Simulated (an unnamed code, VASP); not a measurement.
**One calculation of FePt, two programs**

INCAR

```
  ALGO = Normal
  EDIFF = 1E-6
  EDIFFG = -0.04
  ENCUT = 600
  GGA = PE
  IBRION = 2
  ISIF = 3
  ISMEAR = 0
  LASPH = True
  LCHARG = False
  LREAL = False
  LWAVE = False
  NELM = 80
  NSW = 90
  PREC = Accurate
  SIGMA = 0.1
```

The input KPOINTS:

```
k-points
0
Gamma
  6 6 6
```

POSCAR

```
FePt
1.0
    0.0000000000      2.4503576758      2.4503576758
    2.4503576758      0.0000000000      2.4503576758
    2.4503576758      2.4503576758      0.0000000000
Fe Pt
1 1
Direct
    0.0000000000      0.0000000000      0.0000000000
    0.7500000000      0.7500000000      0.7500000000
```

Input for the unnamed code:

```yaml
crystal:
  lattice:
    - [0.0, 2.4503576758, 2.4503576758]
    - [2.4503576758, 0.0, 2.4503576758]
    - [2.4503576758, 2.4503576758, 0.0]
  atoms:
    - { symbol: Fe, position: [0.0, 0.0, 0.0] }
    - { symbol: Pt, position: [0.75, 0.75, 0.75] }
basis:
  ecutwfc: 420
kpoints:
  mp_grid: { grid: [6, 6, 6] }
hamiltonian:
  xc: pbe
scf:
  occupations: { method: gaussian, width: 0.1 }
  lower_state_search: "off"
output:
  forces: true
  stress: true
  eigenvalues: true
relax:
  adjacent_minimum: "off"
  f_tol: 0.04
  max_steps: 70
  cell: { stress_tol: 0.4 }
```

Alike in both runs: task relaxation of cell and atoms; functional PBE; k mesh 6 × 6 × 6; occupations gaussian, width 0.1 eV; no spin polarisation.

```csv
,VASP,unnamed code
version,VASP 6.6.1,unnamed code
potentials or method,"VASP PAW PBE potentials, release 64 (Fe, Pt)","scalar-relativistic, plane waves, PAW"
plane-wave cutoff (eV),600,420
valence electrons in the cell,18,34
```

|  | VASP | unnamed code | unnamed code less VASP |
| --- | --- | --- | --- |
| gap on the k mesh at the Fermi level, each at its own relaxed structure (eV) | none | none | - |
| relaxed volume (Å³/atom) | 18.81 | 18.87 | +0.060 |
| relaxed length of the cell vector where the two differ most in proportion (Å) | 3.761 | 3.765 | +0.0040 |

A gap of «none» marks a metal or a gap that the smearing closes. VASP's potentials hold 18 valence electrons a cell and the unnamed code's 34, so a difference there can come from the potentials and not from the codes.

The k mesh is coarse, so the values compare programs but aren't converged. Neither program's run includes spin-orbit coupling. Noted on VASP's run: the volume moved by over 15 %.

Cost of the runs:

|  | unnamed code | VASP |
| --- | --- | --- |
| wall time | 9.4 s | not given |
| run on | 1 thread | 1 core |
| processor | Intel Xeon 6975P-C (Granite Rapids) | AMD EPYC 7R13 |
| launch command | `dft run input.yaml --threads 1 --pin off --max-ram 2560MiB --backend cpu --events-out ev --progress --plain --runs-dir out` | `mpirun -np 1 vasp_std > vasp.out` |

Each time is that of a single run on a host shared with other jobs, which can slow it. The unnamed code's time covers its whole relaxation, of 8 steps. The unnamed code was a development build.
